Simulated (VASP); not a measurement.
# In4Se5 (an interface model) in VASP: single point with PBEsol+D4

Aim: the single point of In4Se5 (an interface model) with PBEsol+D4.

All numbers are computed with VASP 6.6.1; they aren't measurements. Logs are shortened: lines on timing, memory, paths and dates and some standing lists are left out, and cuts for length are marked.

### Step 1. The cell of the first run

The cell holds layers of an interface, 9 atoms: a = 3.980 Å, b = 3.980 Å, c = 30.310 Å, α = 90.00°, β = 90.00°, γ = 120.00°.

### Step 2. Single point, PBEsol+D4

INCAR

```
SYSTEM = In4Se5
PREC = Accurate
ENCUT = 400
EDIFF = 1E-6
ISMEAR = 0
SIGMA = 0.04
LREAL = .False.
LASPH = .True.
NELM = 120
ALGO = Normal
ISIF = 2
LWAVE = .False.
LCHARG = .True.
LDIPOL = .True.
IDIPOL = 3
DIPOL = 0.5 0.5 0.505
GGA = PS
IVDW = 13
LELF = .True.
LVHAR = .True.
LVACPOTAV = .True.
NBANDS = 51
GGA_COMPAT = .False.
NELMDL = -8
```

KPOINTS

```
regular mesh
0
Gamma
  12 12 1
  0 0 0
```

POSCAR

```
In4Se5
1.0
    3.9798158917      0.0000000000      0.0000000000
   -1.9899079459      3.4466216645      0.0000000000
    0.0000000000      0.0000000000     30.3100000000
Se In
5 4
Direct
    0.6666666667      0.3333333333      0.2385178957
    0.6666666667      0.3333333333      0.4144646599
    0.6666666667      0.3333333333      0.5348493827
    0.3333333333      0.6666666667      0.6592953972
    0.6666666667      0.3333333333      0.7579292542
    0.3333333333      0.6666666667      0.2809528950
    0.3333333333      0.6666666667      0.3720239006
    0.3333333333      0.6666666667      0.5766531699
    0.0000000000      0.0000000000      0.7139772519
```

Potentials or basis: VASP PAW PBE potentials, release 64 (Se, In_d).

Started as:

```console
cat potpaw_PBE.64/Se/POTCAR potpaw_PBE.64/In_d/POTCAR > POTCAR
mpirun -np 1 vasp_std > vasp.out
```

OUTCAR:

```text
SYSTEM = In4Se5
   PREC = Accurate
   ENCUT = 400
   EDIFF = 1E-6
   ISMEAR = 0
   LREAL = .False.
   LASPH = .True.
   NELM = 120
   ISIF = 2
   GGA = PS
   IVDW = 13
   NELMDL = -8

 ion  position               nearest neighbor table
   1  0.667  0.333  0.239-   6 2.63   6 2.63   6 2.63
   2  0.667  0.333  0.414-   7 2.63   7 2.63   7 2.63
   3  0.667  0.333  0.535-   8 2.62   8 2.62   8 2.62
   4  0.333  0.667  0.659-   8 2.50   9 2.83   9 2.83   9 2.83
   5  0.667  0.333  0.758-   9 2.66   9 2.66   9 2.66
   6  0.333  0.667  0.281-   1 2.63   1 2.63   1 2.63   7 2.76
   7  0.333  0.667  0.372-   2 2.63   2 2.63   2 2.63   6 2.76
   8  0.333  0.667  0.577-   4 2.50   3 2.62   3 2.62   3 2.62
   9  0.000  0.000  0.714-   5 2.66   5 2.66   5 2.66   4 2.83   4 2.83   4 2.83

  LATTYP: Found a hexagonal cell.
 ALAT       =     3.9798158917
 C/A-ratio  =     7.6159301899

  Lattice vectors:

 A1 = (   3.9798158917,   0.0000000000,   0.0000000000)
 A2 = (  -1.9899079459,   3.4466216645,   0.0000000000)
 A3 = (   0.0000000000,   0.0000000000,  30.3100000000)

Analysis of symmetry for initial positions (statically):
=====================================================================
 Subroutine PRICEL returns:
 Original cell was already a primitive cell.

 Routine SETGRP: Setting up the symmetry group for a
 hexagonal supercell.

 Subroutine GETGRP returns: Found  6 space group operations
 (whereof  6 operations were pure point group operations)
 out of a pool of 24 trial point group operations.

The static configuration has the point symmetry C_3v.

Analysis of symmetry for dynamics (positions and initial velocities):
=====================================================================
 Subroutine PRICEL returns:
 Original cell was already a primitive cell.

 Routine SETGRP: Setting up the symmetry group for a
 hexagonal supercell.

 Subroutine GETGRP returns: Found  6 space group operations
 (whereof  6 operations were pure point group operations)
 out of a pool of 24 trial point group operations.

The dynamic configuration has the point symmetry C_3v.

 Subroutine INISYM returns: Found  6 space group operations
 (whereof  6 operations are pure point group operations),
 and found     1 'primitive' translations

----------------------------------------------------------------------------------------

                                     Primitive cell

  volume of cell :     415.7598

  direct lattice vectors                    reciprocal lattice vectors
     3.979815892  0.000000000  0.000000000     0.251267905  0.145069592  0.000000000
    -1.989907946  3.446621664  0.000000000     0.000000000  0.290139185  0.000000000
     0.000000000  0.000000000 30.310000000     0.000000000  0.000000000  0.032992412

  length of vectors
     3.979815892  3.979815892 30.310000000     0.290139185  0.290139185  0.032992412

  position of ions in fractional coordinates (direct lattice)
     0.666666667  0.333333333  0.238517896
     0.666666667  0.333333333  0.414464660
     0.666666667  0.333333333  0.534849383
     0.333333333  0.666666667  0.659295397
     0.666666667  0.333333333  0.757929254
     0.333333333  0.666666667  0.280952895
     0.333333333  0.666666667  0.372023901
     0.333333333  0.666666667  0.576653170
     0.000000000  0.000000000  0.713977252

  ion indices of the primitive-cell ions
   primitive index   ion index
                 1           1
                 2           2
                 3           3
                 4           4
                 5           5
                 6           6
                 7           7
                 8           8
                 9           9

----------------------------------------------------------------------------------------

 KPOINTS: regular mesh

Automatic generation of k-mesh.
 Grid dimensions read from file:
 generate k-points for:   12   12    1

 Generating k-lattice:

  Cartesian coordinates                     Fractional coordinates (reciprocal lattice)
     0.020938992  0.012089133  0.000000000     0.083333333 -0.000000000  0.000000000
     0.000000000  0.024178265  0.000000000     0.000000000  0.083333333  0.000000000
     0.000000000  0.000000000  0.032992412     0.000000000  0.000000000  1.000000000

  Length of vectors
     0.024178265  0.024178265  0.032992412

  Shift w.r.t. Gamma in fractional coordinates (k-lattice)
     0.000000000  0.000000000  0.000000000

 Subroutine IBZKPT returns following result:
 ===========================================

 Found     19 irreducible k-points:

 Following reciprocal coordinates:
            Coordinates               Weight
  0.000000  0.000000  0.000000      1.000000
  0.083333 -0.000000  0.000000      6.000000
  0.166667 -0.000000  0.000000      6.000000
  0.250000  0.000000  0.000000      6.000000
  0.333333 -0.000000  0.000000      6.000000
  0.416667 -0.000000  0.000000      6.000000
[... 11 lines left out ...]
  0.333333  0.250000  0.000000     12.000000
  0.333333  0.333333  0.000000      2.000000
   k-points           NKPTS =     19   k-points in BZ     NKDIM =     19   number of bands    NBANDS=     51
   number of dos      NEDOS =    301   number of ions     NIONS =      9
   total plane-waves  NPLWV = 156800
   dimension x,y,z NGX =    28 NGY =   28 NGZ =  200
   dimension x,y,z NGXF=    56 NGYF=   56 NGZF=  400
   ions per type =               5   4
   NGX,Y,Z   is equivalent  to a cutoff of  11.70, 11.70, 10.97 a.u.
   NGXF,Y,Z  is equivalent  to a cutoff of  23.39, 23.39, 21.94 a.u.
 SYSTEM =  In4Se5
   PREC   = accura    normal or accurate (medium, high low for compatibility)
   ISTART =      0    job   : 0-new  1-cont  2-samecut
   ICHARG =      2    charge: 1-file 2-atom 10-const
   ISPIN  =      1    spin polarized calculation?
   LNONCOLLINEAR =      F non collinear calculations
   LSORBIT =      F    spin-orbit coupling
   LASPH  =      T    aspherical Exc in radial PAW
   ENCUT  =  400.0 eV  29.40 Ry    5.42 a.u.   6.49  6.49 49.43*2*pi/ulx,y,z
   NELM   =    120;   NELMIN=  2; NELMDL= -8     # of ELM steps
   EDIFF  = 0.1E-05   stopping-criterion for ELM
   LREAL  =      F    real-space projection
   EDIFFG = 0.1E-04   stopping-criterion for IOM
   NSW    =      0    number of steps for IOM
   IBRION =     -1    ionic relax: 0-MD 1-quasi-New 2-CG
   NFREE  =      0    steps in history (QN), initial steepest desc. (CG)
   ISIF   =      2    stress and relaxation
   ISYM   =      2    0-nonsym 1-usesym 2-fastsym
   POTIM  = 0.5000    time-step for ionic-motion
   TEBEG  =    0.0;   TEEND  =   0.0 temperature during run
   PSTRESS=    0.0 pullay stress
   NELECT =      82.0000    total number of electrons
   NUPDOWN=      -1.0000    fix difference up-down
   EMIN   =  10.00;   EMAX   =-10.00  energy-range for DOS
   EFERMI =   0.00;   METHOD = LEGACY
   ISMEAR =     0;   SIGMA  =   0.04  broadening in eV -4-tet -1-fermi 0-gaus
   EFERMI_NEDOS =   21; number of points for ismear=-14 and -15
   IALGO  =     38    algorithm
   IMIX   =      4    mixing-type and parameters
     AMIX     =   0.40;   BMIX     =  1.00
     AMIX_MAG =   1.60;   BMIX_MAG =  1.00
  volume/ion in A,a.u.               =      46.20       311.74
  Fermi-wavevector in a.u.,A,eV,Ry     =   0.952939  1.800794 12.355361  0.908093
  Thomas-Fermi vector in A             =   2.081548
   LORBIT       =      0    0 simple, 1 ext, 2 COOP (PROOUT), +10 PAW based schemes
   GGA     = PS    functional components
   LHFCALC =     F    Hartree Fock is set to
   AEXX    =    0.0000 exact exchange contribution
   IVDW    =    13    specifies the selected vdW correction
   LEPSILON=     F    determine dielectric tensor
   LRPA    =     F    only Hartree local field effects (RPA)
 non-spin polarized calculation
 Gauss-broadening in eV      SIGMA  =   0.04
  energy-cutoff  :      400.00
  volume of cell :      415.76
 maximum number of plane-waves:      7617
 NGX is ok and might be reduce to    28
   NGX = 13   NGY = 13   NGZ = 99

 number of electron      81.9999986 magnetization

 dipolmoment           0.000000      0.000000      0.096019 electrons x Angstroem

 Free energy of the ion-electron system (eV)
  ---------------------------------------------------
  ext. energy  EPLUGINS =         0.00000000
  ---------------------------------------------------
  free energy    TOTEN  =       -35.42398463 eV

  energy without entropy =      -35.42398463  energy(sigma->0) =      -35.42398463

 E-fermi :   0.3839     XC(G=0):  -5.9281

 val. band max:        0.1692406470   @ k =   0.1667  -0.0000   0.0000
 cond. band min:       0.7333787879   @ k =   0.0000   0.0000   0.0000
 fundamental gap:      0.5641381409
 Fermi energy:         0.3839164191

 k-point     1 :       0.0000    0.0000    0.0000
  band No.  band energies     occupation
      1     -14.7999      2.00000
      2     -14.6783      2.00000
      3     -14.5935      2.00000
      4     -14.5935      2.00000
      5     -14.5062      2.00000
      6     -14.5062      2.00000
[... 43 lines left out ...]
     50       4.9989      0.00000
     51       5.0131      0.00000

 k-point     2 :       0.0833   -0.0000    0.0000
  band No.  band energies     occupation
      1     -14.7997      2.00000
      2     -14.6808      2.00000
      3     -14.6240      2.00000
      4     -14.5924      2.00000
      5     -14.5370      2.00000
      6     -14.5331      2.00000
[... 43 lines left out ...]
     50       4.9488      0.00000
     51       5.1229      0.00000

 k-point     3 :       0.1667   -0.0000    0.0000
  band No.  band energies     occupation
      1     -14.8050      2.00000
      2     -14.7010      2.00000
      3     -14.6872      2.00000
      4     -14.6183      2.00000
      5     -14.5903      2.00000
      6     -14.5827      2.00000
[... 853 lines left out ...]
     50       5.3281      0.00000
     51       5.9181      0.00000

 k-point    19 :       0.3333    0.3333    0.0000
  band No.  band energies     occupation
      1     -14.9406      2.00000
      2     -14.8772      2.00000
      3     -14.8380      2.00000
      4     -14.7327      2.00000
      5     -14.6180      2.00000
      6     -14.5914      2.00000
[... 43 lines left out ...]
     50       5.7407      0.00000
     51       6.2292      0.00000

------------------------ aborting loop because EDIFF is reached ----------------------------------------

  DFT-D4 for vdW energy calculation

  Edisp (eV):   -1.50597

  FORCE on cell =-STRESS in cart. coord.  units (eV):
  Direction    XX          YY          ZZ          XY          YZ          ZX
  --------------------------------------------------------------------------------------
  -------------------------------------------------------------------------------------
  Total       0.04637     0.04637     0.07281    -0.00000    -0.00000     0.00000
  in kB       0.17868     0.17868     0.28059    -0.00000    -0.00000     0.00000
  external pressure =        0.21 kB  Pullay stress =        0.00 kB

 VOLUME and BASIS-vectors are now :
 -----------------------------------------------------------------------------
  energy-cutoff  :      400.00
  volume of cell :      415.76
      direct lattice vectors                 reciprocal lattice vectors
     3.979815892  0.000000000  0.000000000     0.251267905  0.145069592  0.000000000
    -1.989907946  3.446621664  0.000000000     0.000000000  0.290139185  0.000000000
     0.000000000  0.000000000 30.310000000     0.000000000  0.000000000  0.032992412

 POSITION                                       TOTAL-FORCE (eV/Angst)
 -----------------------------------------------------------------------------------
      1.98991      1.14887      7.22948         0.000000     -0.000000     -0.020156
      1.98991      1.14887     12.56242         0.000000     -0.000000      0.017084
      1.98991      1.14887     16.21128         0.000000     -0.000000     -0.019254
     -0.00000      2.29775     19.98324        -0.000000     -0.000000      0.000847
      1.98991      1.14887     22.97284        -0.000000      0.000000      0.013917
     -0.00000      2.29775      8.51568        -0.000000     -0.000000      0.016227
     -0.00000      2.29775     11.27604        -0.000000      0.000000     -0.019242
     -0.00000      2.29775     17.47836         0.000000      0.000000      0.008105
      0.00000      0.00000     21.64065         0.000000      0.000000      0.002472
 -----------------------------------------------------------------------------------
    total drift:                                0.000001     -0.000001      0.001963

  FREE ENERGIE OF THE ION-ELECTRON SYSTEM (eV)
  ---------------------------------------------------
  free  energy   TOTEN  =       -36.9299576434 eV

  energy  without entropy=      -36.9299576434  energy(sigma->0) =      -36.92995764

 vacuum level on the upper side and lower side of the slab         6.459         5.192
```

Wall time 11 min (1 thread of Oxide Virtual Turin-like, shared host); peak memory 0.47 GiB.

Results:

```yaml
Free_energy: -36.9300 eV
Largest_force: 0.020 eV/Å
Band_gap_on_the_k_mesh: 0.56 eV (least direct gap 0.62 eV)
Dispersion_energy_per_atom: -0.167 eV
```

Forces in eV/Å, atoms in the order of the input:
```
Se   0.000  0.000 -0.020
Se   0.000  0.000  0.017
Se   0.000  0.000 -0.019
Se   0.000  0.000  0.001
Se   0.000  0.000  0.014
In   0.000  0.000  0.016
In   0.000  0.000 -0.019
In   0.000  0.000  0.008
In   0.000  0.000  0.002
```

Levels at points of the mesh, in eV from the valence-band top:
| k point | band 38 | band 39 | band 40 | band 41 | band 42 | band 43 | band 44 | band 45 |
| --- | --- | --- | --- | --- | --- | --- | --- | --- |
| (0.00, 0.00, 0.00) | -0.42 | -0.42 | -0.06 | -0.06 | 0.56 | 1.10 | 1.86 | 2.13 |
| (0.50, 0.00, 0.00) | -1.86 | -1.85 | -0.85 | -0.21 | 1.22 | 1.33 | 1.60 | 1.87 |

Caveat: the PAW data sets were made with another functional, which shifts forces and pressure a little; spin-orbit coupling is left out, which moves the levels of the heavy elements.
